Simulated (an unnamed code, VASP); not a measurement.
## InP3: VASP beside the unnamed code

```xyz
8
Lattice="3.6663 2.1167 3.2987 -3.6663 2.1167 3.2987 0.0000 -4.2335 3.2987" Properties=species:S:1:pos:R:3 pbc="T T T"
In    0.0000    0.0000    2.6730
In    0.0000    0.0000    7.2231
P     2.0165   -1.1642    6.0550
P     0.0000    2.3285    6.0550
P    -2.0165   -1.1642    6.0550
P    -2.0165    1.1642    3.8412
P     2.0165    1.1642    3.8412
P     0.0000   -2.3285    3.8412
```

Alike in both runs: functional r2SCAN; k mesh 6 × 6 × 6; occupations fermi-dirac, width 0.1 eV; no spin polarisation.

The unnamed code relaxed the structure, and its values are those at the end. VASP's run is a single point on that final structure, the one shown.

|  | VASP | unnamed code |
| --- | --- | --- |
| version | VASP 6.6.1 | unnamed code |
| potentials or method | VASP PAW PBE potentials, release 64 (In_d, P), cutoff 520 eV | PAW plane waves |
| valence electrons in the cell | 56 | 56 |

VASP gave:

| Property | Result |
| --- | --- |
| pressure (GPa) | 4.1 |
| rms of the force components (eV/Å) | 0.052 |

Question: What did the unnamed code give for the same quantities?

Answer: Pressure (GPa): 4.5; rms of the force components (eV/Å): 0.004.

VASP's potentials were made for PBE, not for r2SCAN. The unnamed code's warnings: stress scf threshold loose.

Run times:

|  | VASP | unnamed code |
| --- | --- | --- |
| wall time | not given | 69 s |
| run on | 1 core | 2 threads |
| processor | Intel Xeon 8259CL | Arm Neoverse V1 |
| launch command | `mpirun -np 1 vasp_std > vasp.out` | `dft run input.yaml --threads 2 --pin off --max-ram 5632MiB --backend cpu --events-out ev --progress --plain --runs-dir out` |

Each time is that of a single run on a host shared with other jobs, which can slow it. The unnamed code's time covers its whole relaxation, of 4 steps. The unnamed code was a development build.
